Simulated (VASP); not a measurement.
# P (Im-3m) in VASP: further runs, part 2 of 2

VASP 6.6.1. Earlier steps stand in the parts before.

## (3) Relaxation of cell and atoms, PBE, target pressure 120 GPa, at which the enthalpy is minimised

This run uses another cell than the first one, of 8.86 Å³/atom.

Input file INCAR:

```
SYSTEM = P
PREC = Accurate ; ENCUT = 600
EDIFF = 1E-7 ; ISMEAR = -1
SIGMA = 0.08 ; LREAL = .FALSE.
LASPH = .TRUE. ; NELM = 100
ALGO = Normal ; ISIF = 3
LWAVE = .FALSE. ; LCHARG = .FALSE.
GGA = PE ; IBRION = 2
NSW = 32 ; EDIFFG = -0.005
PSTRESS = 1200.0
```

Input file KPOINTS:

```
regular mesh
0
G
  20 20 20
  0 0 0
```

Input file POSCAR:

```
P
1.0
   -1.3035397775      1.3035397775      1.3035397775
    1.3035397775     -1.3035397775      1.3035397775
    1.3035397775      1.3035397775     -1.3035397775
P
1
Direct
    0.0000000000      0.0000000000      0.0000000000
```

Potentials or basis: VASP PAW PBE potentials, release 64 (P).

On the command line:

```bash
> cat potpaw_PBE.64/P/POTCAR > POTCAR
> mpirun -np 1 vasp_std > vasp.out
```

OUTCAR:

```text
SYSTEM = P
   PREC = Accurate
   ENCUT = 600
   EDIFF = 1E-7
   ISMEAR = -1
   LREAL = .FALSE.
   LASPH = .TRUE.
   NELM = 100
   ISIF = 3
   GGA = PE
   IBRION = 2
   NSW = 32
   EDIFFG = -0.005
   PSTRESS = 1200.0

 ion  position               nearest neighbor table
   1  0.000  0.000  0.000-

  LATTYP: Found a body centered cubic cell.
 ALAT       =     2.6070795550

  Lattice vectors:

 A1 = (  -1.3035397775,   1.3035397775,   1.3035397775)
 A2 = (   1.3035397775,  -1.3035397775,   1.3035397775)
 A3 = (   1.3035397775,   1.3035397775,  -1.3035397775)

Analysis of symmetry for initial positions (statically):
=====================================================================
 Subroutine PRICEL returns:
 Original cell was already a primitive cell.

 Routine SETGRP: Setting up the symmetry group for a
 body centered cubic supercell.

 Subroutine GETGRP returns: Found 48 space group operations
 (whereof 48 operations were pure point group operations)
 out of a pool of 48 trial point group operations.

The static configuration has the point symmetry O_h .

Analysis of symmetry for dynamics (positions and initial velocities):
=====================================================================
 Subroutine PRICEL returns:
 Original cell was already a primitive cell.

 Routine SETGRP: Setting up the symmetry group for a
 body centered cubic supercell.

 Subroutine GETGRP returns: Found 48 space group operations
 (whereof 48 operations were pure point group operations)
 out of a pool of 48 trial point group operations.

The dynamic configuration has the point symmetry O_h .

 Subroutine INISYM returns: Found 48 space group operations
 (whereof 48 operations are pure point group operations),
 and found     1 'primitive' translations
[... 111 lines left out ...]
   IMIX   =      4    mixing-type and parameters
     AMIX     =   0.40;   BMIX     =  1.00
     AMIX_MAG =   1.60;   BMIX_MAG =  1.00
  volume/ion in A,a.u.               =       8.86        59.79
  Fermi-wavevector in a.u.,A,eV,Ry     =   1.352863  2.556541 24.901911  1.830239
  Thomas-Fermi vector in A             =   2.480166
   LORBIT       =      0    0 simple, 1 ext, 2 COOP (PROOUT), +10 PAW based schemes
   GGA     = PE    functional components
   LHFCALC =     F    Hartree Fock is set to
   AEXX    =    0.0000 exact exchange contribution
   IVDW    =     0    specifies the selected vdW correction
   LEPSILON=     F    determine dielectric tensor
   LRPA    =     F    only Hartree local field effects (RPA)
 conjugate gradient relaxation of ions
 non-spin polarized calculation
  energy-cutoff  :      600.00
  volume of cell :        8.86
 maximum number of plane-waves:       321
   NGX =  9   NGY =  9   NGZ =  9

--------------------------------------- Ionic step        1  -------------------------------------------

 number of electron       5.0000001 magnetization

 Free energy of the ion-electron system (eV)
  ---------------------------------------------------
  ext. energy  EPLUGINS =         0.00000000
  ---------------------------------------------------
  free energy    TOTEN  =        -3.37469249 eV

  energy without entropy =       -3.36725507  energy(sigma->0) =       -3.37097378

------------------------ aborting loop because EDIFF is reached ----------------------------------------

  FORCE on cell =-STRESS in cart. coord.  units (eV):
  Direction    XX          YY          ZZ          XY          YZ          ZX
  --------------------------------------------------------------------------------------
  -------------------------------------------------------------------------------------
  Total        6.5454271      6.5454271      6.5454271     -0.0000000      0.0000000      0.0000000
  in kB     1183.6293343   1183.6293343   1183.6293343     -0.0000000      0.0000000      0.0000000
  external PRESSURE =     -16.3706657 kB  Pullay stress =    1200.0000000 kB
[... 61 lines left out ...]
--------------------------------------- Ionic step        3  -------------------------------------------

 number of electron       5.0000001 magnetization

 Free energy of the ion-electron system (eV)
  ---------------------------------------------------
  ext. energy  EPLUGINS =         0.00000000
  ---------------------------------------------------
  free energy    TOTEN  =        -3.35371912 eV

  energy without entropy =       -3.34626223  energy(sigma->0) =       -3.34999067

 E-fermi :  18.4264     XC(G=0): -13.7674

 val. band max:       18.4250209821   @ k =   0.2500   0.0000   0.0000
 cond. band min:      18.4292887932   @ k =  -0.2500   0.3000   0.2000
 fundamental gap:      0.0042678112
 Fermi energy:        18.4264130207

 k-point     1 :       0.0000    0.0000    0.0000
  band No.  band energies     occupation
      1      -4.1662      2.00000
      2      31.7007      0.00000
      3      31.7007      0.00000
      4      31.7012      0.00000
      5      31.7604      0.00000
      6      31.7604      0.00000
[... 199 lines left out ...]
 k-point    24 :       0.2500    0.1000    0.0000
  band No.  band energies     occupation
      1      -0.0837      2.00000
      2      15.9448      2.00000
      3      21.4364      0.00000
      4      25.0903      0.00000
      5      30.2026      0.00000
      6      32.8905      0.00000

 [... further k-points ...]
[... 5 lines left out ...]
  --------------------------------------------------------------------------------------
  -------------------------------------------------------------------------------------
  Total        6.6151136      6.6151136      6.6151136     -0.0000000      0.0000000      0.0000000
  in kB     1200.0501764   1200.0501764   1200.0501764     -0.0000000      0.0000000      0.0000000
  external PRESSURE =       0.0501764 kB  Pullay stress =    1200.0000000 kB
[... 20 lines left out ...]
  energy  without entropy=       -3.3462622299  energy(sigma->0) =       -3.34999067

  enthalpy is  TOTEN    =         3.2611179301 eV   P V=        6.6148370499

 reached required accuracy - stopping structural energy minimisation
```

OSZICAR:

```text
N       E                     dE             d eps       ncg     rms          rms(c)
DAV:   1     0.446794549804E+01    0.44679E+01   -0.26650E+03  3360   0.719E+02
[... 19 lines left out ...]
       N       E                     dE             d eps       ncg     rms          rms(c)
DAV:   1    -0.335406463204E+01   -0.67202E-01   -0.17211E-02  3612   0.944E-01    0.262E-01
DAV:   2    -0.335383961795E+01    0.22501E-03   -0.13627E-04  3444   0.135E-01    0.140E-01
DAV:   3    -0.335372090002E+01    0.11872E-03   -0.14592E-04  3510   0.923E-02    0.261E-02
DAV:   4    -0.335372028477E+01    0.61525E-06   -0.22049E-07  4368   0.618E-03    0.155E-02
DAV:   5    -0.335371908299E+01    0.12018E-05   -0.12515E-07  2526   0.326E-03    0.467E-04
DAV:   6    -0.335371911982E+01   -0.36828E-07   -0.21214E-09  1578   0.609E-04
   3 F= 0.32611179E+01 E0= 0.32648464E+01  d E =-.145911E-03
```

It took 16 s on 1 thread of Oxide Virtual Turin-like, shared host; peak memory 0.09 GiB.

What came out:

| Property | Result |
| --- | --- |
| Free energy | -3.3537 eV |
| Relaxed volume | 8.83 Å³/atom |
| Relaxed cell | a = 2.255 Å, b = 2.255 Å, c = 2.255 Å, α = 109.47°, β = 109.47°, γ = 109.47° |
| Space group after relaxing (to 0.1 Å) | Im-3m (No. 229) |
| Energy change on relaxing (the run minimises the enthalpy) | +21.0 meV/atom |
| Ionic steps | 3 |
| Pressure after relaxing | 120.0 GPa |
| Band gap on the k mesh | zero (an odd number of electrons rules out a gap without spin polarisation) |

Step by step:
```
step  energy change (eV)  largest force (eV/Å)  pressure (GPa)  volume (Å³)
   1              0.0000                0.0000          118.36         8.86
   2              0.0878                0.0000          125.22         8.74
   3              0.0210                0.0000          120.01         8.83
```

Final structure:
```
P
1.0
    -1.30216    1.30216    1.30216
     1.30216   -1.30216    1.30216
     1.30216    1.30216   -1.30216
P
1
Direct
  0.00000 0.00000 0.00000
```

Caveat: the cell is relaxed towards a set pressure, so the run minimises the enthalpy, not the energy; an odd number of electrons without spin polarisation forces a metal; a magnetic or distorted state may lie lower.
